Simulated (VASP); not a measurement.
# GaSb in VASP: notebook

The runs below take GaSb through single point, with PBE+D3(BJ).

Everything below comes from runs of VASP 6.6.1. Logs are shortened: lines on timing, memory, paths and dates and some standing lists are left out, and cuts for length are marked.

## (1) The cell of the first run

The cell holds a slab with vacuum, 2 atoms: a = 4.442 Å, b = 4.442 Å, c = 28.000 Å, α = 90.00°, β = 90.00°, γ = 120.00°.

## (2) Single point, PBE+D3(BJ)

File INCAR:

```
ALGO = Normal ; DIPOL = 0.5 0.5 0.500
EDIFF = 1E-6 ; ENCUT = 400
GGA = PE ; GGA_COMPAT = F
IDIPOL = 3 ; ISIF = 2
ISMEAR = 0 ; IVDW = 12
LASPH = T ; LCHARG = T
LDIPOL = T ; LELF = T
LREAL = F ; LVACPOTAV = T
LVHAR = T ; LWAVE = F
NBANDS = 16 ; NELM = 120
NELMDL = -8 ; PREC = Accurate
SIGMA = 0.01
```

File KPOINTS:

```
k-points
0
Gamma
  9 9 1
```

File POSCAR:

```
GaSb
1.0
    4.4420000000      0.0000000000      0.0000000000
   -2.2210000000      3.8468848436      0.0000000000
    0.0000000000      0.0000000000     28.0000000000
Ga Sb
1 1
Direct
    0.3333333333      0.6666666667      0.5000000000
    0.6666666667      0.3333333333      0.5000000000
```

Potentials or basis: VASP PAW PBE potentials, release 64 (Ga_d, Sb).

On the command line:

```bash
$ cat potpaw_PBE.64/Ga_d/POTCAR potpaw_PBE.64/Sb/POTCAR > POTCAR
$ mpirun -np 1 vasp_std > vasp.out
```

OUTCAR:

```text
EDIFF = 1E-6
   ENCUT = 400
   GGA = PE
   ISIF = 2
   ISMEAR = 0
   IVDW = 12
   LASPH = T
   LREAL = F
   NELM = 120
   NELMDL = -8
   PREC = Accurate
 IVDW          = 12

 ion  position               nearest neighbor table
   1  0.333  0.667  0.500-   2 2.56   2 2.56   2 2.56
   2  0.667  0.333  0.500-   1 2.56   1 2.56   1 2.56

  LATTYP: Found a hexagonal cell.
 ALAT       =     4.4420000000
 C/A-ratio  =     6.3034669068

  Lattice vectors:

 A1 = (   4.4420000000,   0.0000000000,   0.0000000000)
 A2 = (  -2.2210000000,   3.8468848436,   0.0000000000)
 A3 = (   0.0000000000,   0.0000000000,  28.0000000000)

Analysis of symmetry for initial positions (statically):
=====================================================================
 Subroutine PRICEL returns:
 Original cell was already a primitive cell.

 Routine SETGRP: Setting up the symmetry group for a
 hexagonal supercell.

 Subroutine GETGRP returns: Found 12 space group operations
 (whereof 12 operations were pure point group operations)
 out of a pool of 24 trial point group operations.

The static configuration has the point symmetry D_3h.

Analysis of symmetry for dynamics (positions and initial velocities):
=====================================================================
 Subroutine PRICEL returns:
 Original cell was already a primitive cell.

 Routine SETGRP: Setting up the symmetry group for a
 hexagonal supercell.

 Subroutine GETGRP returns: Found 12 space group operations
 (whereof 12 operations were pure point group operations)
 out of a pool of 24 trial point group operations.

The dynamic configuration has the point symmetry D_3h.

 Subroutine INISYM returns: Found 12 space group operations
 (whereof 12 operations are pure point group operations),
 and found     1 'primitive' translations

----------------------------------------------------------------------------------------

                                     Primitive cell

  volume of cell :     478.4601

  direct lattice vectors                    reciprocal lattice vectors
     4.442000000  0.000000000  0.000000000     0.225123818  0.129975297  0.000000000
    -2.221000000  3.846884844  0.000000000     0.000000000  0.259950594  0.000000000
     0.000000000  0.000000000 28.000000000     0.000000000  0.000000000  0.035714286

  length of vectors
     4.442000000  4.442000000 28.000000000     0.259950594  0.259950594  0.035714286

  position of ions in fractional coordinates (direct lattice)
     0.333333333  0.666666667  0.500000000
     0.666666667  0.333333333  0.500000000

  ion indices of the primitive-cell ions
   primitive index   ion index
                 1           1
                 2           2

----------------------------------------------------------------------------------------

 KPOINTS: k-points

Automatic generation of k-mesh.
 Grid dimensions read from file:
 generate k-points for:    9    9    1

 Generating k-lattice:

  Cartesian coordinates                     Fractional coordinates (reciprocal lattice)
     0.025013758  0.014441700  0.000000000     0.111111111  0.000000000  0.000000000
     0.000000000  0.028883399  0.000000000     0.000000000  0.111111111  0.000000000
     0.000000000  0.000000000  0.035714286     0.000000000  0.000000000  1.000000000

  Length of vectors
     0.028883399  0.028883399  0.035714286

  Shift w.r.t. Gamma in fractional coordinates (k-lattice)
     0.000000000  0.000000000  0.000000000

 Subroutine IBZKPT returns following result:
 ===========================================

 Found     12 irreducible k-points:

 Following reciprocal coordinates:
            Coordinates               Weight
  0.000000  0.000000  0.000000      1.000000
  0.111111 -0.000000  0.000000      6.000000
  0.222222 -0.000000  0.000000      6.000000
  0.333333 -0.000000  0.000000      6.000000
  0.444444 -0.000000  0.000000      6.000000
  0.111111  0.111111  0.000000      6.000000
  0.222222  0.111111  0.000000     12.000000
  0.333333  0.111111  0.000000     12.000000
  0.444444  0.111111  0.000000      6.000000
  0.222222  0.222222  0.000000      6.000000
  0.333333  0.222222  0.000000     12.000000
  0.333333  0.333333  0.000000      2.000000
   k-points           NKPTS =     12   k-points in BZ     NKDIM =     12   number of bands    NBANDS=     16
   number of dos      NEDOS =    301   number of ions     NIONS =      2
   total plane-waves  NPLWV = 172800
   dimension x,y,z NGX =    30 NGY =   30 NGZ =  192
   dimension x,y,z NGXF=    60 NGYF=   60 NGZF=  384
   ions per type =               1   1
   NGX,Y,Z   is equivalent  to a cutoff of  11.23, 11.23, 11.40 a.u.
   NGXF,Y,Z  is equivalent  to a cutoff of  22.46, 22.46, 22.80 a.u.
 SYSTEM =  unknown system
   PREC   = accura    normal or accurate (medium, high low for compatibility)
   ISTART =      0    job   : 0-new  1-cont  2-samecut
   ICHARG =      2    charge: 1-file 2-atom 10-const
   ISPIN  =      1    spin polarized calculation?
   LNONCOLLINEAR =      F non collinear calculations
   LSORBIT =      F    spin-orbit coupling
   LASPH  =      T    aspherical Exc in radial PAW
   ENCUT  =  400.0 eV  29.40 Ry    5.42 a.u.   7.24  7.24 45.66*2*pi/ulx,y,z
   NELM   =    120;   NELMIN=  2; NELMDL= -8     # of ELM steps
   EDIFF  = 0.1E-05   stopping-criterion for ELM
   LREAL  =      F    real-space projection
   EDIFFG = 0.1E-04   stopping-criterion for IOM
   NSW    =      0    number of steps for IOM
   IBRION =     -1    ionic relax: 0-MD 1-quasi-New 2-CG
   NFREE  =      0    steps in history (QN), initial steepest desc. (CG)
   ISIF   =      2    stress and relaxation
   ISYM   =      2    0-nonsym 1-usesym 2-fastsym
   POTIM  = 0.5000    time-step for ionic-motion
   TEBEG  =    0.0;   TEEND  =   0.0 temperature during run
   PSTRESS=    0.0 pullay stress
   NELECT =      18.0000    total number of electrons
   NUPDOWN=      -1.0000    fix difference up-down
   EMIN   =  10.00;   EMAX   =-10.00  energy-range for DOS
   EFERMI =   0.00;   METHOD = LEGACY
   ISMEAR =     0;   SIGMA  =   0.01  broadening in eV -4-tet -1-fermi 0-gaus
   EFERMI_NEDOS =   21; number of points for ismear=-14 and -15
   IALGO  =     38    algorithm
   IMIX   =      4    mixing-type and parameters
     AMIX     =   0.40;   BMIX     =  1.00
     AMIX_MAG =   1.60;   BMIX_MAG =  1.00
  volume/ion in A,a.u.               =     239.23      1614.40
  Fermi-wavevector in a.u.,A,eV,Ry     =   0.548551  1.036611  4.094106  0.300908
  Thomas-Fermi vector in A             =   1.579292
   LORBIT       =      0    0 simple, 1 ext, 2 COOP (PROOUT), +10 PAW based schemes
   GGA     = PE    functional components
   LHFCALC =     F    Hartree Fock is set to
   AEXX    =    0.0000 exact exchange contribution
   IVDW    =    12    specifies the selected vdW correction
   LEPSILON=     F    determine dielectric tensor
   LRPA    =     F    only Hartree local field effects (RPA)
 non-spin polarized calculation
 Gauss-broadening in eV      SIGMA  =   0.01
  energy-cutoff  :      400.00
  volume of cell :      478.46
 maximum number of plane-waves:      8773
 NGX is ok and might be reduce to    30
   NGX = 15   NGY = 15   NGZ = 91

 number of electron      18.0000023 magnetization

 dipolmoment           0.000000      0.000000      0.000000 electrons x Angstroem

 Free energy of the ion-electron system (eV)
  ---------------------------------------------------
  ext. energy  EPLUGINS =         0.00000000
  ---------------------------------------------------
  free energy    TOTEN  =        -6.42230660 eV

  energy without entropy =       -6.42216729  energy(sigma->0) =       -6.42223694

 E-fermi :  -3.7755     XC(G=0):  -1.5546

 val. band max:       -3.9922684567   @ k =   0.3333   0.2222   0.0000
 cond. band min:      -3.7754793597   @ k =   0.3333   0.3333   0.0000
 fundamental gap:      0.2167890970
 Fermi energy:        -3.7754793597

 k-point     1 :       0.0000    0.0000    0.0000
  band No.  band energies     occupation
      1     -18.9854      2.00000
      2     -18.9401      2.00000
      3     -18.9401      2.00000
      4     -18.9077      2.00000
      5     -18.9077      2.00000
      6     -14.1711      2.00000
[... 8 lines left out ...]
     15       1.1865      0.00000
     16       1.5741      0.00000

 k-point     2 :       0.1111   -0.0000    0.0000
  band No.  band energies     occupation
      1     -18.9834      2.00000
      2     -18.9404      2.00000
      3     -18.9373      2.00000
      4     -18.9084      2.00000
      5     -18.9077      2.00000
      6     -14.0677      2.00000
[... 8 lines left out ...]
     15       1.2988      0.00000
     16       1.3124      0.00000

 k-point     3 :       0.2222   -0.0000    0.0000
  band No.  band energies     occupation
      1     -18.9789      2.00000
      2     -18.9407      2.00000
      3     -18.9305      2.00000
      4     -18.9102      2.00000
      5     -18.9078      2.00000
      6     -13.7668      2.00000
[... 8 lines left out ...]
     15       1.4162      0.00000
     16       1.6890      0.00000

 k-point     4 :       0.3333   -0.0000    0.0000
  band No.  band energies     occupation
      1     -18.9753      2.00000
      2     -18.9399      2.00000
      3     -18.9226      2.00000
      4     -18.9123      2.00000
      5     -18.9080      2.00000
      6     -13.3132      2.00000
[... 8 lines left out ...]
     15       2.3167      0.00000
     16       2.7174      0.00000
[... 96 lines left out ...]
 k-point    10 :       0.2222    0.2222    0.0000
  band No.  band energies     occupation
      1     -18.9700      2.00000
      2     -18.9445      2.00000
      3     -18.9179      2.00000
      4     -18.9126      2.00000
      5     -18.9086      2.00000
      6     -13.0615      2.00000
[... 8 lines left out ...]
     15       2.6419      0.00000
     16       2.6905      0.00000

 k-point    11 :       0.3333    0.2222    0.0000
  band No.  band energies     occupation
      1     -18.9656      2.00000
      2     -18.9468      2.00000
      3     -18.9141      2.00000
      4     -18.9134      2.00000
      5     -18.9090      2.00000
      6     -12.6668      2.00000
[... 8 lines left out ...]
     15       3.3731      0.00000
     16       3.4251      0.00000

 k-point    12 :       0.3333    0.3333    0.0000
  band No.  band energies     occupation
      1     -18.9602      2.00000
      2     -18.9515      2.00000
      3     -18.9134      2.00000
      4     -18.9126      2.00000
      5     -18.9093      2.00000
      6     -12.4981      2.00000
[... 8 lines left out ...]
     15       3.0179      0.00000
     16       3.2963      0.00000

------------------------ aborting loop because EDIFF is reached ----------------------------------------

 vacuum level on the upper side and lower side of the slab       (xc-potential included)        -0.135        -0.135

 Edisp (eV)   -0.27036

 E8    (eV) :    -0.1349

  FORCE on cell =-STRESS in cart. coord.  units (eV):
  Direction    XX          YY          ZZ          XY          YZ          ZX
  --------------------------------------------------------------------------------------
  -------------------------------------------------------------------------------------
  Total      -0.15449    -0.15449    -0.05695     0.00000     0.00000     0.00000
  in kB      -0.51732    -0.51732    -0.19069     0.00000     0.00000     0.00000
  external pressure =       -0.41 kB  Pullay stress =        0.00 kB

 VOLUME and BASIS-vectors are now :
 -----------------------------------------------------------------------------
  energy-cutoff  :      400.00
  volume of cell :      478.46
      direct lattice vectors                 reciprocal lattice vectors
     4.442000000  0.000000000  0.000000000     0.225123818  0.129975297  0.000000000
    -2.221000000  3.846884844  0.000000000     0.000000000  0.259950594  0.000000000
     0.000000000  0.000000000 28.000000000     0.000000000  0.000000000  0.035714286

 POSITION                                       TOTAL-FORCE (eV/Angst)
 -----------------------------------------------------------------------------------
     -0.00000      2.56459     14.00000        -0.000000      0.000000      0.000000
      2.22100      1.28229     14.00000         0.000000     -0.000000      0.000000
 -----------------------------------------------------------------------------------
    total drift:                                0.000001     -0.000001     -0.000000

  FREE ENERGIE OF THE ION-ELECTRON SYSTEM (eV)
  ---------------------------------------------------
  free  energy   TOTEN  =        -6.6926701580 eV

  energy  without entropy=       -6.6925308519  energy(sigma->0) =       -6.69260050

 vacuum level on the upper side and lower side of the slab         1.150         1.150
```

Wall time 2.4 min (1 thread of Intel Xeon 8481C, shared host); peak memory 0.42 GiB.

What came out:

```yaml
Free_energy: -6.6927 eV
Band_gap_on_the_k_mesh: zero (bands 9 and 10 overlap by 0.74 eV)
Dispersion_energy_per_atom: -0.135 eV
Work_function_of_the_upper_face: 4.93 eV
Work_function_of_the_lower_face: 4.93 eV
```

Caveat: spin-orbit coupling is left out, which moves the levels of the heavy elements.

(Part 1 of 2 ends here.)

The gap in the log of VASP goes by the Fermi energy; the results here count the filled bands.